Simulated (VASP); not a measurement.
# Mg2BeN2 (P-3m1) in VASP: relaxation of cell and atoms with PBEsol

Aim: the relaxation of cell and atoms of Mg2BeN2 with PBEsol.

Program: VASP 6.6.1. These are calculated values, not measurements. Logs are shortened: lines on timing, memory, paths and dates and some standing lists are left out, and cuts for length are marked.

## Step 1: The cell of the first run

It takes space group P-3m1 (No. 164, trigonal). The conventional cell has a = 3.358 Å, b = 3.358 Å, c = 5.088 Å, α = 90.00°, β = 90.00°, γ = 120.00°. Mg (site symmetry 3m) has 5 N at 2.00 to 2.69 Å and 3 Be at 2.51 Å and 3 Mg at 2.72 Å within 2.8 Å. Within 2.9 Å of Be (site symmetry -3m) lie 6 N at 2.23 Å and 6 Mg at 2.51 Å. N (site symmetry 3m) has 5 Mg at 2.00 to 2.69 Å and 3 Be at 2.23 Å within 2.7 Å.

## Step 2: Relaxation of cell and atoms, PBEsol

INCAR reads:

```
SYSTEM = Mg2BeN2
ALGO     = Normal         ! electronic algorithm
EDIFF    = 1E-6           ! SCF threshold, eV
EDIFFG   = -0.001         ! ionic threshold
ENCUT    = 600            ! plane-wave cutoff, eV
GGA      = PS             ! functional
IBRION   = 2              ! ionic algorithm
ISIF     = 3              ! what is computed and relaxed
ISMEAR   = 0              ! smearing method
LASPH    = .True.         ! aspherical terms in the spheres
LCHARG   = .False.        ! write CHGCAR
LREAL    = .False.        ! projectors in reciprocal space
LWAVE    = .False.        ! write WAVECAR
NELM     = 100            ! most SCF steps
NSW      = 80             ! ionic steps
PREC     = Accurate       ! precision mode
SIGMA    = 0.01           ! smearing width, eV
```

KPOINTS reads:

```
k-points
0
Gamma
  9 9 6
  0 0 0
```

POSCAR reads:

```
Mg2BeN2
1.0
    3.3576420175      0.0000000000      0.0000000000
   -1.6788210088      2.9078032840      0.0000000000
    0.0000000000      0.0000000000      5.0881265423
Mg Be N
2 1 2
Direct
    0.6666666667      0.3333333333      0.8124782595
    0.3333333333      0.6666666667      0.1875217405
    0.0000000000      0.0000000000      0.5000000000
    0.6666666667      0.3333333333      0.2837358542
    0.3333333333      0.6666666667      0.7162641458
```

Potentials or basis: VASP PAW PBE potentials, release 64 (Mg, Be, N).

Command:

```console
$ cat potpaw_PBE.64/Mg/POTCAR potpaw_PBE.64/Be/POTCAR potpaw_PBE.64/N/POTCAR > POTCAR
$ mpirun -np 1 vasp_std > vasp.out
```

OUTCAR:

```text
SYSTEM = Mg2BeN2
   EDIFF = 1E-6
   EDIFFG = -0.001
   ENCUT = 600
   GGA = PS
   IBRION = 2
   ISIF = 3
   ISMEAR = 0
   LASPH = .True.
   LREAL = .False.
   NELM = 100
   NSW = 80
   PREC = Accurate

 ion  position               nearest neighbor table
   1  0.667  0.333  0.812-   5 2.00   5 2.00   5 2.00   4 2.40   3 2.51   3 2.51   3 2.51   4 2.69
                             2 2.72   2 2.72   2 2.72
   2  0.333  0.667  0.188-   4 2.00   4 2.00   4 2.00   5 2.40   3 2.51   3 2.51   3 2.51   5 2.69
                             1 2.72   1 2.72   1 2.72
   3  0.000  0.000  0.500-   1 2.51   2 2.51   1 2.51   2 2.51   1 2.51   2 2.51
   4  0.667  0.333  0.284-   2 2.00   2 2.00   2 2.00   1 2.40   1 2.69
   5  0.333  0.667  0.716-   1 2.00   1 2.00   1 2.00   2 2.40   2 2.69

  LATTYP: Found a hexagonal cell.
 ALAT       =     3.3576420175
 C/A-ratio  =     1.5153868446

  Lattice vectors:

 A1 = (   3.3576420175,   0.0000000000,   0.0000000000)
 A2 = (  -1.6788210088,   2.9078032840,   0.0000000000)
 A3 = (   0.0000000000,   0.0000000000,   5.0881265423)

Analysis of symmetry for initial positions (statically):
=====================================================================
 Subroutine PRICEL returns:
 Original cell was already a primitive cell.

 Routine SETGRP: Setting up the symmetry group for a
 hexagonal supercell.

 Subroutine GETGRP returns: Found 12 space group operations
 (whereof 12 operations were pure point group operations)
 out of a pool of 24 trial point group operations.

The static configuration has the point symmetry D_3d.

Analysis of symmetry for dynamics (positions and initial velocities):
=====================================================================
 Subroutine PRICEL returns:
 Original cell was already a primitive cell.

 Routine SETGRP: Setting up the symmetry group for a
 hexagonal supercell.

 Subroutine GETGRP returns: Found 12 space group operations
 (whereof 12 operations were pure point group operations)
 out of a pool of 24 trial point group operations.

The dynamic configuration has the point symmetry D_3d.

 Subroutine INISYM returns: Found 12 space group operations
 (whereof 12 operations are pure point group operations),
 and found     1 'primitive' translations

----------------------------------------------------------------------------------------

                                     Primitive cell

  volume of cell :      49.6772

  direct lattice vectors                    reciprocal lattice vectors
     3.357642017  0.000000000  0.000000000     0.297828058  0.171951109  0.000000000
    -1.678821009  2.907803284  0.000000000     0.000000000  0.343902218  0.000000000
     0.000000000  0.000000000  5.088126542     0.000000000  0.000000000  0.196535993

  length of vectors
     3.357642017  3.357642018  5.088126542     0.343902218  0.343902218  0.196535993

  position of ions in fractional coordinates (direct lattice)
     0.666666667  0.333333333  0.812478259
     0.333333333  0.666666667  0.187521741
     0.000000000  0.000000000  0.500000000
     0.666666667  0.333333333  0.283735854
     0.333333333  0.666666667  0.716264146

  ion indices of the primitive-cell ions
   primitive index   ion index
                 1           1
                 2           2
                 3           3
                 4           4
                 5           5

----------------------------------------------------------------------------------------

 KPOINTS: k-points

Automatic generation of k-mesh.
 Grid dimensions read from file:
 generate k-points for:    9    9    6

 Generating k-lattice:

  Cartesian coordinates                     Fractional coordinates (reciprocal lattice)
     0.033092006  0.019105679  0.000000000     0.111111111  0.000000000  0.000000000
     0.000000000  0.038211358  0.000000000     0.000000000  0.111111111  0.000000000
     0.000000000  0.000000000  0.032755999     0.000000000  0.000000000  0.166666667

  Length of vectors
     0.038211358  0.038211358  0.032755999

  Shift w.r.t. Gamma in fractional coordinates (k-lattice)
     0.000000000  0.000000000  0.000000000

 Subroutine IBZKPT returns following result:
 ===========================================

 Found     62 irreducible k-points:

 Following reciprocal coordinates:
            Coordinates               Weight
  0.000000  0.000000  0.000000      1.000000
  0.111111 -0.000000  0.000000      6.000000
  0.222222 -0.000000  0.000000      6.000000
  0.333333  0.000000  0.000000      6.000000
  0.444444 -0.000000  0.000000      6.000000
  0.111111  0.111111  0.000000      6.000000
[... 16 lines left out ...]
  0.222222  0.111111  0.166667     12.000000
 -0.111111  0.333333  0.166667     12.000000
 [... further k-points ...]
   k-points           NKPTS =     62   k-points in BZ     NKDIM =     62   number of bands    NBANDS=     12
   number of dos      NEDOS =    301   number of ions     NIONS =      5
   total plane-waves  NPLWV =  32928
   dimension x,y,z NGX =    28 NGY =   28 NGZ =   42
   dimension x,y,z NGXF=    56 NGYF=   56 NGZF=   84
   ions per type =               2   1   2
   NGX,Y,Z   is equivalent  to a cutoff of  13.86, 13.86, 13.72 a.u.
   NGXF,Y,Z  is equivalent  to a cutoff of  27.73, 27.73, 27.45 a.u.
 SYSTEM =  Mg2BeN2
   PREC   = accura    normal or accurate (medium, high low for compatibility)
   ISTART =      0    job   : 0-new  1-cont  2-samecut
   ICHARG =      2    charge: 1-file 2-atom 10-const
   ISPIN  =      1    spin polarized calculation?
   LNONCOLLINEAR =      F non collinear calculations
   LSORBIT =      F    spin-orbit coupling
   LASPH  =      T    aspherical Exc in radial PAW
   ENCUT  =  600.0 eV  44.10 Ry    6.64 a.u.   6.71  6.71 10.16*2*pi/ulx,y,z
   NELM   =    100;   NELMIN=  2; NELMDL= -5     # of ELM steps
   EDIFF  = 0.1E-05   stopping-criterion for ELM
   LREAL  =      F    real-space projection
   EDIFFG = -.1E-02   stopping-criterion for IOM
   NSW    =     80    number of steps for IOM
   IBRION =      2    ionic relax: 0-MD 1-quasi-New 2-CG
   NFREE  =      1    steps in history (QN), initial steepest desc. (CG)
   ISIF   =      3    stress and relaxation
   ISYM   =      2    0-nonsym 1-usesym 2-fastsym
   POTIM  = 0.5000    time-step for ionic-motion
   TEBEG  =    0.0;   TEEND  =   0.0 temperature during run
   PSTRESS=    0.0 pullay stress
   NELECT =      16.0000    total number of electrons
   NUPDOWN=      -1.0000    fix difference up-down
   EMIN   =  10.00;   EMAX   =-10.00  energy-range for DOS
   EFERMI =   0.00;   METHOD = LEGACY
   ISMEAR =     0;   SIGMA  =   0.01  broadening in eV -4-tet -1-fermi 0-gaus
   EFERMI_NEDOS =   21; number of points for ismear=-14 and -15
   IALGO  =     38    algorithm
   IMIX   =      4    mixing-type and parameters
     AMIX     =   0.40;   BMIX     =  1.00
     AMIX_MAG =   1.60;   BMIX_MAG =  1.00
  volume/ion in A,a.u.               =       9.94        67.05
  Fermi-wavevector in a.u.,A,eV,Ry     =   1.122180  2.120612 17.133642  1.259287
  Thomas-Fermi vector in A             =   2.258838
   LORBIT       =      0    0 simple, 1 ext, 2 COOP (PROOUT), +10 PAW based schemes
   GGA     = PS    functional components
   LHFCALC =     F    Hartree Fock is set to
   AEXX    =    0.0000 exact exchange contribution
   IVDW    =     0    specifies the selected vdW correction
   LEPSILON=     F    determine dielectric tensor
   LRPA    =     F    only Hartree local field effects (RPA)
 conjugate gradient relaxation of ions
 non-spin polarized calculation
 Gauss-broadening in eV      SIGMA  =   0.01
  energy-cutoff  :      600.00
  volume of cell :       49.68
 maximum number of plane-waves:      1683
 NGX is ok and might be reduce to    28
   NGX = 13   NGY = 13   NGZ = 21

--------------------------------------- Ionic step        1  -------------------------------------------

 number of electron      16.0000000 magnetization

 Free energy of the ion-electron system (eV)
  ---------------------------------------------------
  ext. energy  EPLUGINS =         0.00000000
  ---------------------------------------------------
  free energy    TOTEN  =       -26.42802650 eV

  energy without entropy =      -26.42802650  energy(sigma->0) =      -26.42802650

------------------------ aborting loop because EDIFF is reached ----------------------------------------

  FORCE on cell =-STRESS in cart. coord.  units (eV):
  Direction    XX          YY          ZZ          XY          YZ          ZX
  --------------------------------------------------------------------------------------
  -------------------------------------------------------------------------------------
  Total        0.0502002      0.0502002     -0.0471313     -0.0000000      0.0000000      0.0000000
  in kB        1.6190448      1.6190448     -1.5200667     -0.0000000      0.0000000      0.0000000
  external PRESSURE =       0.5726743 kB  Pullay stress =       0.0000000 kB
[... 98 lines left out ...]
  FREE ENERGIE OF THE ION-ELECTRON SYSTEM (eV)
  ---------------------------------------------------
  free  energy   TOTEN  =       -26.4281313536 eV

  energy  without entropy=      -26.4281313536  energy(sigma->0) =      -26.42813135

[... ionic steps 4 to 11 ...]

--------------------------------------- Ionic step       12  -------------------------------------------

 number of electron      16.0000000 magnetization

------------------------ aborting loop because EDIFF is reached ----------------------------------------

  FORCE on cell =-STRESS in cart. coord.  units (eV):
  Direction    XX          YY          ZZ          XY          YZ          ZX
  --------------------------------------------------------------------------------------
  -------------------------------------------------------------------------------------
  Total        0.0006075      0.0006075     -0.0029503     -0.0000000      0.0000000      0.0000000
  in kB        0.0196089      0.0196089     -0.0952277     -0.0000000      0.0000000      0.0000000
  external PRESSURE =      -0.0186700 kB  Pullay stress =       0.0000000 kB
[... 63 lines left out ...]
  energy  without entropy=      -26.4282347808  energy(sigma->0) =      -26.42823478

--------------------------------------- Ionic step       14  -------------------------------------------

 number of electron      16.0000000 magnetization

 Free energy of the ion-electron system (eV)
  ---------------------------------------------------
  ext. energy  EPLUGINS =         0.00000000
  ---------------------------------------------------
  free energy    TOTEN  =       -26.42823510 eV

  energy without entropy =      -26.42823510  energy(sigma->0) =      -26.42823510

 E-fermi :   4.8967     XC(G=0): -10.8412

 val. band max:        4.8447226957   @ k =   0.0000   0.0000   0.0000
 cond. band min:       6.2027114004   @ k =   0.0000   0.0000   0.0000
 fundamental gap:      1.3579887047
 Fermi energy:         4.8966710739

 k-point     1 :       0.0000    0.0000    0.0000
  band No.  band energies     occupation
      1     -10.0305      2.00000
      2      -8.1122      2.00000
      3      -0.7302      2.00000
      4       3.1554      2.00000
      5       3.1554      2.00000
      6       3.4907      2.00000
      7       3.4907      2.00000
      8       4.8447      2.00000
      9       6.2027      0.00000
     10       8.0689      0.00000
     11      11.0754      0.00000
     12      11.0754      0.00000
[... 331 lines left out ...]
 k-point    24 :      -0.1111    0.3333    0.1667
  band No.  band energies     occupation
      1      -9.2042      2.00000
      2      -7.9427      2.00000
      3      -0.0495      2.00000
      4       0.7803      2.00000
      5       1.0828      2.00000
      6       2.3887      2.00000
      7       3.1489      2.00000
      8       4.1557      2.00000
      9       8.8592      0.00000
     10       9.8607      0.00000
     11      10.0006      0.00000
     12      11.6233      0.00000

 [... further k-points ...]

------------------------ aborting loop because EDIFF is reached ----------------------------------------

  FORCE on cell =-STRESS in cart. coord.  units (eV):
  Direction    XX          YY          ZZ          XY          YZ          ZX
  --------------------------------------------------------------------------------------
  -------------------------------------------------------------------------------------
  Total       -0.0009603     -0.0009603     -0.0002604      0.0000000      0.0000000     -0.0000000
  in kB       -0.0309969     -0.0309969     -0.0084042      0.0000000      0.0000000     -0.0000000
  external PRESSURE =      -0.0234660 kB  Pullay stress =       0.0000000 kB
[... 20 lines left out ...]
  FREE ENERGIE OF THE ION-ELECTRON SYSTEM (eV)
  ---------------------------------------------------
  free  energy   TOTEN  =       -26.4282351010 eV

  energy  without entropy=      -26.4282351010  energy(sigma->0) =      -26.42823510

 reached required accuracy - stopping structural energy minimisation
```

It took 3 min on 1 thread of Intel Xeon Platinum 8259CL at 2.50GHz (Skylake/Cascade Lake), shared host; peak memory 0.22 GiB.

What came out:

* Free energy: -26.4282 eV
* Relaxed volume: 9.93 Å³/atom
* Relaxed cell: a = 3.363 Å, b = 3.363 Å, c = 5.068 Å, α = 90.00°, β = 90.00°, γ = 120.00°
* Space group after relaxing (to 0.1 Å): P-3m1 (No. 164)
* Energy gained by relaxing: 0.0 meV/atom
* Ionic steps: 14
* Pressure after relaxing: 0.0 GPa
* Band gap on the k mesh: 1.36 eV

Step by step:
```
step  energy change (eV)  largest force (eV/Å)  pressure (GPa)  volume (Å³)
   1              0.0000                0.0122            0.06        49.68
   2             -0.0001                0.0110           -0.04        49.70
   3             -0.0001                0.0091           -0.19        49.74
   4             -0.0001                0.0046           -0.15        49.72
   5             -0.0002                0.0082           -0.01        49.66
   6             -0.0002                0.0079           -0.01        49.66
   7             -0.0002                0.0022           -0.08        49.69
   8             -0.0002                0.0068           -0.02        49.66
   9             -0.0002                0.0068           -0.02        49.66
  10             -0.0002                0.0039           -0.01        49.65
  11             -0.0002                0.0017            0.01        49.64
  12             -0.0002                0.0018            0.00        49.64
  13             -0.0002                0.0019           -0.01        49.64
  14             -0.0002                0.0006            0.00        49.64
```

Final structure:
```
Mg Be N
1.0
     3.36294    0.00000    0.00000
    -1.68147    2.91239    0.00000
     0.00000    0.00000    5.06796
Mg Be N
2 1 2
Direct
  0.66667 0.33333 0.81230
  0.33333 0.66667 0.18770
  0.00000 0.00000 0.50000
  0.66667 0.33333 0.28313
  0.33333 0.66667 0.71687
```

Caveat: the PAW data sets were made with another functional, which shifts forces and pressure a little.
